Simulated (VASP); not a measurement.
# CrCoC6N6 (Fm-3m) in VASP: a series of runs

Runs on CrCoC6N6. Level: PBE. Tasks: single point.

Program: VASP 6.6.1. These are calculated values, not measurements. Logs are shortened: lines on timing, memory, paths and dates and some standing lists are left out, and cuts for length are marked.

## 1. The cell of the first run

The structure is cubic, space group Fm-3m (No. 225). Conventional cell: a = 10.137 Å, b = 10.137 Å, c = 10.137 Å, α = 90.00°, β = 90.00°, γ = 90.00°. Within 2.7 Å of Cr (site symmetry m-3m) lie 6 C at 2.03 Å. Co (site symmetry m-3m) has 6 N at 1.87 Å within 2.5 Å. C (site symmetry 4mm) has 1 N at 1.16 Å within 1.6 Å. Within 1.6 Å of N (site symmetry 4mm) lie 1 C at 1.16 Å.

## 2. Single point, PBE, collinear spin, ferromagnetic start

The input, INCAR:

```
SYSTEM = CrCoC6N6
ALGO = Normal ; EDIFF = 1E-6
ENCUT = 520 ; GGA = PE
ISIF = 2 ; ISMEAR = 0
ISPIN = 2 ; LASPH = .True.
LCHARG = .False. ; LMAXMIX = 4
LORBIT = 11 ; LREAL = .False.
LWAVE = .False. ; MAGMOM = 3 3 0 0 0 0 0 0 0 0 0 0 0 0
NBANDS = 54 ; NELM = 150
PREC = Accurate ; SIGMA = 0.1
```

The input, KPOINTS:

```
k-points
0
Gamma
  4 4 4
  0 0 0
```

The input, POSCAR:

```
CrCoC6N6
1.0
    0.0000000000      5.0683112192      5.0683112192
    5.0683112192      0.0000000000      5.0683112192
    5.0683112192      5.0683112192      0.0000000000
Cr Co C N
1 1 6 6
Direct
    0.0000000000      0.0000000000      0.0000000000
    0.5000000000      0.5000000000      0.5000000000
    0.7992758533      0.2007241467      0.2007241467
    0.2007241467      0.7992758533      0.2007241467
    0.2007241467      0.2007241467      0.7992758533
    0.2007241467      0.7992758533      0.7992758533
    0.7992758533      0.2007241467      0.7992758533
    0.7992758533      0.7992758533      0.2007241467
    0.6844800363      0.3155199637      0.3155199637
    0.3155199637      0.6844800363      0.3155199637
    0.3155199637      0.3155199637      0.6844800363
    0.3155199637      0.6844800363      0.6844800363
    0.6844800363      0.3155199637      0.6844800363
    0.6844800363      0.6844800363      0.3155199637
```

Potentials or basis: VASP PAW PBE potentials, release 64 (Cr_pv, Co, C, N).

The run is started by

```sh
cat potpaw_PBE.64/Cr_pv/POTCAR potpaw_PBE.64/Co/POTCAR potpaw_PBE.64/C/POTCAR potpaw_PBE.64/N/POTCAR > POTCAR
mpirun -np 1 vasp_std > vasp.out
```

OUTCAR:

```text
SYSTEM = CrCoC6N6
   EDIFF = 1E-6
   ENCUT = 520
   GGA = PE
   ISIF = 2
   ISMEAR = 0
   ISPIN = 2
   LASPH = .True.
   LORBIT = 11
   LREAL = .False.
   NELM = 150
   PREC = Accurate

 ion  position               nearest neighbor table
   1  0.000  0.000  0.000-   3 2.03   4 2.03   5 2.03   6 2.03   7 2.03   8 2.03
   2  0.500  0.500  0.500-   9 1.87  10 1.87  11 1.87  12 1.87  13 1.87  14 1.87
   3  0.799  0.201  0.201-   9 1.16   1 2.03
   4  0.201  0.799  0.201-  10 1.16   1 2.03
   5  0.201  0.201  0.799-  11 1.16   1 2.03
   6  0.201  0.799  0.799-  12 1.16   1 2.03
   7  0.799  0.201  0.799-  13 1.16   1 2.03
   8  0.799  0.799  0.201-  14 1.16   1 2.03
   9  0.684  0.316  0.316-   3 1.16   2 1.87
  10  0.316  0.684  0.316-   4 1.16   2 1.87
  11  0.316  0.316  0.684-   5 1.16   2 1.87
  12  0.316  0.684  0.684-   6 1.16   2 1.87
  13  0.684  0.316  0.684-   7 1.16   2 1.87
  14  0.684  0.684  0.316-   8 1.16   2 1.87

  LATTYP: Found a face centered cubic cell.
 ALAT       =    10.1366224384

  Lattice vectors:

 A1 = (   0.0000000000,   5.0683112192,   5.0683112192)
 A2 = (   5.0683112192,   0.0000000000,   5.0683112192)
 A3 = (   5.0683112192,   5.0683112192,   0.0000000000)

Analysis of symmetry for initial positions (statically):
=====================================================================
 Subroutine PRICEL returns:
 Original cell was already a primitive cell.

 Routine SETGRP: Setting up the symmetry group for a
 face centered cubic supercell.

 Subroutine GETGRP returns: Found 48 space group operations
[... 9 lines left out ...]

 Routine SETGRP: Setting up the symmetry group for a
 face centered cubic supercell.

 Subroutine GETGRP returns: Found 48 space group operations
 (whereof 48 operations were pure point group operations)
 out of a pool of 48 trial point group operations.

The dynamic configuration has the point symmetry O_h .

Analysis of structural, dynamic, and magnetic symmetry:
=====================================================================
 Subroutine PRICEL returns:
 Original cell was already a primitive cell.

 Routine SETGRP: Setting up the symmetry group for a
 face centered cubic supercell.

 Subroutine GETGRP returns: Found 48 space group operations
 (whereof 48 operations were pure point group operations)
 out of a pool of 48 trial point group operations.

The overall configuration has the point symmetry O_h .

 Subroutine INISYM returns: Found 48 space group operations
[... 5 lines left out ...]
                                     Primitive cell

  volume of cell :     260.3873

  direct lattice vectors                    reciprocal lattice vectors
     0.000000000  5.068311219  5.068311219    -0.098652190  0.098652190  0.098652190
     5.068311219  0.000000000  5.068311219     0.098652190 -0.098652190  0.098652190
     5.068311219  5.068311219  0.000000000     0.098652190  0.098652190 -0.098652190

  length of vectors
     7.167674465  7.167674465  7.167674465     0.170870605  0.170870605  0.170870605

  position of ions in fractional coordinates (direct lattice)
     0.000000000  0.000000000  0.000000000
     0.500000000  0.500000000  0.500000000
     0.799275853  0.200724147  0.200724147
     0.200724147  0.799275853  0.200724147
     0.200724147  0.200724147  0.799275853
     0.200724147  0.799275853  0.799275853
     0.799275853  0.200724147  0.799275853
     0.799275853  0.799275853  0.200724147
     0.684480036  0.315519964  0.315519964
     0.315519964  0.684480036  0.315519964
     0.315519964  0.315519964  0.684480036
     0.315519964  0.684480036  0.684480036
     0.684480036  0.315519964  0.684480036
     0.684480036  0.684480036  0.315519964

  ion indices of the primitive-cell ions
   primitive index   ion index
                 1           1
                 2           2
                 3           3
                 4           4
                 5           5
                 6           6
                 7           7
                 8           8
[... 58 lines left out ...]
   LASPH  =      T    aspherical Exc in radial PAW
   ENCUT  =  520.0 eV  38.22 Ry    6.18 a.u.  13.33 13.33 13.33*2*pi/ulx,y,z
   NELM   =    150;   NELMIN=  2; NELMDL= -5     # of ELM steps
   EDIFF  = 0.1E-05   stopping-criterion for ELM
   LREAL  =      F    real-space projection
   EDIFFG = 0.1E-04   stopping-criterion for IOM
   NSW    =      0    number of steps for IOM
   IBRION =     -1    ionic relax: 0-MD 1-quasi-New 2-CG
   NFREE  =      0    steps in history (QN), initial steepest desc. (CG)
   ISIF   =      2    stress and relaxation
   ISYM   =      2    0-nonsym 1-usesym 2-fastsym
   POTIM  = 0.5000    time-step for ionic-motion
   TEBEG  =    0.0;   TEEND  =   0.0 temperature during run
   PSTRESS=    0.0 pullay stress
   NELECT =      75.0000    total number of electrons
   NUPDOWN=      -1.0000    fix difference up-down
   EMIN   =  10.00;   EMAX   =-10.00  energy-range for DOS
   EFERMI =   0.00;   METHOD = LEGACY
   ISMEAR =     0;   SIGMA  =   0.10  broadening in eV -4-tet -1-fermi 0-gaus
   EFERMI_NEDOS =   21; number of points for ismear=-14 and -15
   IALGO  =     38    algorithm
   IMIX   =      4    mixing-type and parameters
     AMIX     =   0.40;   BMIX     =  1.00
     AMIX_MAG =   1.60;   BMIX_MAG =  1.00
  volume/ion in A,a.u.               =      18.60       125.51
  Fermi-wavevector in a.u.,A,eV,Ry     =   1.081157  2.043090 15.903848  1.168900
  Thomas-Fermi vector in A             =   2.217166
   LORBIT       =     11    0 simple, 1 ext, 2 COOP (PROOUT), +10 PAW based schemes
   GGA     = PE    functional components
   LHFCALC =     F    Hartree Fock is set to
   AEXX    =    0.0000 exact exchange contribution
   IVDW    =     0    specifies the selected vdW correction
   LEPSILON=     F    determine dielectric tensor
   LRPA    =     F    only Hartree local field effects (RPA)
 spin polarized calculation
 Gauss-broadening in eV      SIGMA  =   0.10
  energy-cutoff  :      520.00
  volume of cell :      260.39
 maximum number of plane-waves:      7046
 NGX is ok and might be reduce to    54
   NGX = 27   NGY = 27   NGZ = 27

 number of electron      75.0000021 magnetization       0.4566143

 number of electron      75.0000021 magnetization      -3.0008014

 Free energy of the ion-electron system (eV)
  ---------------------------------------------------
  ext. energy  EPLUGINS =         0.00000000
  ---------------------------------------------------
  free energy    TOTEN  =      -117.13668654 eV

  energy without entropy =     -117.13668654  energy(sigma->0) =     -117.13668654

 E-fermi :  -1.3198     XC(G=0):  -7.1494

 val. band max:       -1.8340157590   @ k =   0.0000   0.0000   0.0000
 cond. band min:       0.0229971003   @ k =   0.5000   0.5000   0.0000
 fundamental gap:      1.8570128593
 Fermi energy:        -1.3197820032

 spin component 1

 k-point     1 :       0.0000    0.0000    0.0000
  band No.  band energies     occupation
      1     -42.4824      1.00000
      2     -42.4824      1.00000
      3     -42.4824      1.00000
      4     -18.9771      1.00000
      5     -18.5804      1.00000
      6     -18.5804      1.00000
[... 405 lines left out ...]
     48       4.1964      0.00000
     49       4.1964      0.00000
 Fermi energy:        -1.3197820032

 spin component 2

 k-point     1 :       0.0000    0.0000    0.0000
  band No.  band energies     occupation
      1     -45.0394      1.00000
      2     -45.0393      1.00000
      3     -45.0393      1.00000
      4     -19.0483      1.00000
      5     -18.6466      1.00000
      6     -18.6466      1.00000
[... 405 lines left out ...]
     48       3.9687      0.00000
     49       4.0389      0.00000
 [bands above 49 left out]

------------------------ aborting loop because EDIFF is reached ----------------------------------------

  FORCE on cell =-STRESS in cart. coord.  units (eV):
  Direction    XX          YY          ZZ          XY          YZ          ZX
  --------------------------------------------------------------------------------------
  -------------------------------------------------------------------------------------
  Total        1.0107656      1.0107656      1.0107656      0.0000000      0.0000000      0.0000000
  in kB        6.2192955      6.2192955      6.2192955      0.0000000      0.0000000      0.0000000
  external PRESSURE =       6.2192955 kB  Pullay stress =       0.0000000 kB

 VOLUME and BASIS-vectors are now :
 -----------------------------------------------------------------------------
  energy-cutoff  :      520.00
  volume of cell :      260.39
      direct lattice vectors                 reciprocal lattice vectors
     0.000000000  5.068311219  5.068311219    -0.098652190  0.098652190  0.098652190
     5.068311219  0.000000000  5.068311219     0.098652190 -0.098652190  0.098652190
     5.068311219  5.068311219  0.000000000     0.098652190  0.098652190 -0.098652190

 POSITION                                       TOTAL-FORCE (eV/Angst)
 -----------------------------------------------------------------------------------
      0.00000      0.00000      0.00000         0.000000      0.000000     -0.000000
      5.06831      5.06831      5.06831         0.000000      0.000000     -0.000000
      2.03466      5.06831      5.06831        -0.390522      0.000000      0.000000
      5.06831      2.03466      5.06831         0.000000     -0.390522      0.000000
      5.06831      5.06831      2.03466         0.000000      0.000000     -0.390522
      8.10196      5.06831      5.06831         0.390522      0.000000      0.000000
      5.06831      8.10196      5.06831         0.000000      0.390522      0.000000
      5.06831      5.06831      8.10196         0.000000      0.000000      0.390522
      3.19831      5.06831      5.06831         0.422255      0.000000      0.000000
      5.06831      3.19831      5.06831         0.000000      0.422255      0.000000
      5.06831      5.06831      3.19831         0.000000      0.000000      0.422255
      6.93832      5.06831      5.06831        -0.422255      0.000000      0.000000
      5.06831      6.93832      5.06831         0.000000     -0.422255      0.000000
      5.06831      5.06831      6.93832         0.000000      0.000000     -0.422255
 -----------------------------------------------------------------------------------
    total drift:                                0.000000      0.000000      0.000000

  FREE ENERGIE OF THE ION-ELECTRON SYSTEM (eV)
  ---------------------------------------------------
  free  energy   TOTEN  =      -117.1366865447 eV

  energy  without entropy=     -117.1366865447  energy(sigma->0) =     -117.13668654

 total charge

# of ion       s       p       d       tot
------------------------------------------
    1        0.356   6.492   4.057  10.905
    2        0.480   0.867   7.270   8.617
    3        0.959   1.629   0.000   2.588
    4        0.959   1.629   0.000   2.588
    5        0.959   1.629   0.000   2.588
    6        0.959   1.629   0.000   2.588
    7        0.959   1.629   0.000   2.588
    8        0.959   1.629   0.000   2.588
    9        1.295   2.610   0.000   3.905
   10        1.295   2.610   0.000   3.905
   11        1.295   2.610   0.000   3.905
   12        1.295   2.610   0.000   3.905
   13        1.295   2.610   0.000   3.905
   14        1.295   2.610   0.000   3.905
--------------------------------------------------
tot         14.359  32.792  11.328  58.479

 magnetization (x)

# of ion       s       p       d       tot
------------------------------------------
    1       -0.019  -0.037  -2.483  -2.539
    2        0.002   0.005  -0.051  -0.044
    3        0.013   0.034   0.000   0.047
    4        0.013   0.034   0.000   0.047
    5        0.013   0.034   0.000   0.047
    6        0.013   0.034   0.000   0.047
    7        0.013   0.034   0.000   0.047
    8        0.013   0.034   0.000   0.047
    9       -0.002  -0.067   0.000  -0.069
   10       -0.002  -0.067   0.000  -0.069
   11       -0.002  -0.067   0.000  -0.069
   12       -0.002  -0.067   0.000  -0.069
   13       -0.002  -0.067   0.000  -0.069
   14       -0.002  -0.067   0.000  -0.069
--------------------------------------------------
tot          0.047  -0.228  -2.534  -2.715
```

Wall time 5.5 min (1 thread of Intel Xeon 6975P-C (Granite Rapids), shared host); peak memory 0.63 GiB.

Results:

```yaml
Free_energy: -117.1367 eV
Pressure: 0.6 GPa
Largest_force: 0.422 eV/Å
Band_gap_on_the_k_mesh: 1.86 eV, indirect (the least direct gap lies 0.7 meV higher)
Net_moment: -3.00 μB per cell
Site_moments: Cr -2.54; Co -0.04; C +0.05; N -0.07 μB
Valence_electrons_inside_the_program's_atomic_spheres: Cr 10.90; Co 8.62; C 2.59; N 3.90
```

Forces on the atoms (eV/Å):
```
Cr   0.000  0.000  0.000
Co   0.000  0.000  0.000
C   -0.391  0.000  0.000
C    0.000 -0.391  0.000
C    0.000  0.000 -0.391
C    0.391  0.000  0.000
C    0.000  0.391  0.000
C    0.000  0.000  0.391
N    0.422  0.000  0.000
N    0.000  0.422  0.000
N    0.000  0.000  0.422
N   -0.422  0.000  0.000
N    0.000 -0.422  0.000
N    0.000  0.000 -0.422
```

Caveat: only a ferromagnetic start was run, and an antiferromagnetic order may lie lower in energy.

## 3. Single point, PBE, collinear spin, ferromagnetic start

This run uses another cell than the first one, of 19.12 Å³/atom, 1.028 times its volume.

The input, INCAR:

```
SYSTEM = CrCoC6N6
PREC = Accurate ; ENCUT = 520
EDIFF = 1E-6 ; ISMEAR = 0
SIGMA = 0.1 ; LREAL = .FALSE.
LASPH = .TRUE. ; NELM = 150
ALGO = Normal ; ISIF = 2
LWAVE = .FALSE. ; LCHARG = .TRUE.
ISPIN = 2 ; MAGMOM = 3 3 0 0 0 0 0 0 0 0 0 0 0 0
LORBIT = 11 ; LMAXMIX = 4
GGA = PE ; LELF = .TRUE.
LVHAR = .TRUE. ; NBANDS = 54
```

The input, KPOINTS:

```
regular mesh
0
G
  4 4 4
  0 0 0
```

The input, POSCAR:

```
CrCoC6N6
1.0
    0.0000000000      5.1155000000      5.1155000000
    5.1155000000      0.0000000000      5.1155000000
    5.1155000000      5.1155000000      0.0000000000
Cr Co C N
1 1 6 6
Direct
    0.0000000000      0.0000000000      0.0000000000
    0.5000000000      0.5000000000      0.5000000000
    0.8105757000      0.1894243000      0.1894243000
    0.1894243000      0.8105757000      0.1894243000
    0.1894243000      0.1894243000      0.8105757000
    0.1894243000      0.8105757000      0.8105757000
    0.8105757000      0.1894243000      0.8105757000
    0.8105757000      0.8105757000      0.1894243000
    0.6962173800      0.3037826200      0.3037826200
    0.3037826200      0.6962173800      0.3037826200
    0.3037826200      0.3037826200      0.6962173800
    0.3037826200      0.6962173800      0.6962173800
    0.6962173800      0.3037826200      0.6962173800
    0.6962173800      0.6962173800      0.3037826200
```

Potentials or basis: VASP PAW PBE potentials, release 64 (Cr_pv, Co, C, N).

The run is started by

```sh
cat potpaw_PBE.64/Cr_pv/POTCAR potpaw_PBE.64/Co/POTCAR potpaw_PBE.64/C/POTCAR potpaw_PBE.64/N/POTCAR > POTCAR
mpirun -np 1 vasp_std > vasp.out
```

It took 4.3 min on 1 thread of Intel Xeon 6975P-C (Granite Rapids), shared host; peak memory 0.62 GiB.

It converged, with:

```yaml
Free_energy: -116.0388 eV
Pressure: -0.7 GPa
Largest_force: 1.486 eV/Å
Band_gap_on_the_k_mesh: 0.88 eV, direct
Net_moment: 3.00 μB per cell
Site_moments: Cr +2.35; Co +0.02; C -0.05; N +0.10 μB
Valence_electrons_inside_the_program's_atomic_spheres: Cr 11.31; Co 8.01; C 2.60; N 3.86
```

Forces on the atoms (eV/Å):
```
Cr   0.000  0.000  0.000
Co   0.000  0.000  0.000
C    1.425  0.000  0.000
C    0.000  1.425  0.000
C    0.000  0.000  1.425
C   -1.425  0.000  0.000
C    0.000 -1.425  0.000
C    0.000  0.000 -1.425
N    1.486  0.000  0.000
N    0.000  1.486  0.000
N    0.000  0.000  1.486
N   -1.486  0.000  0.000
N    0.000 -1.486  0.000
N    0.000  0.000 -1.486
```

Levels at points of the mesh, in eV from the valence-band top:
Spin up:
```tsv
k point	band 36	band 37	band 38	band 39	band 40	band 41	band 42	band 43
(0.00, 0.00, 0.00)	-1.67	-0.05	-0.05	-0.05	0.88	0.88	5.31	5.31
(0.50, 0.00, 0.00)	-0.96	-0.24	-0.19	-0.19	1.06	1.06	5.17	5.17
(0.50, 0.50, 0.00)	-0.93	-0.05	0.00	0.00	0.88	0.95	5.10	5.32
```
Spin down:
```
           k point  band 34  band 35  band 36  band 37  band 38  band 39
(0.00, 0.00, 0.00)    -1.38    -1.38    -1.38     0.96     0.96     1.64
(0.50, 0.00, 0.00)    -0.98    -0.98    -0.91     1.12     1.12     1.61
(0.50, 0.50, 0.00)    -1.38    -0.87    -0.87     0.96     1.01     1.65
```

Caveat: only a ferromagnetic start was run, and an antiferromagnetic order may lie lower in energy; forces of over 1 eV/Å act on the atoms, so gaps and moduli don't describe the material at rest. A k mesh can miss the band edges.
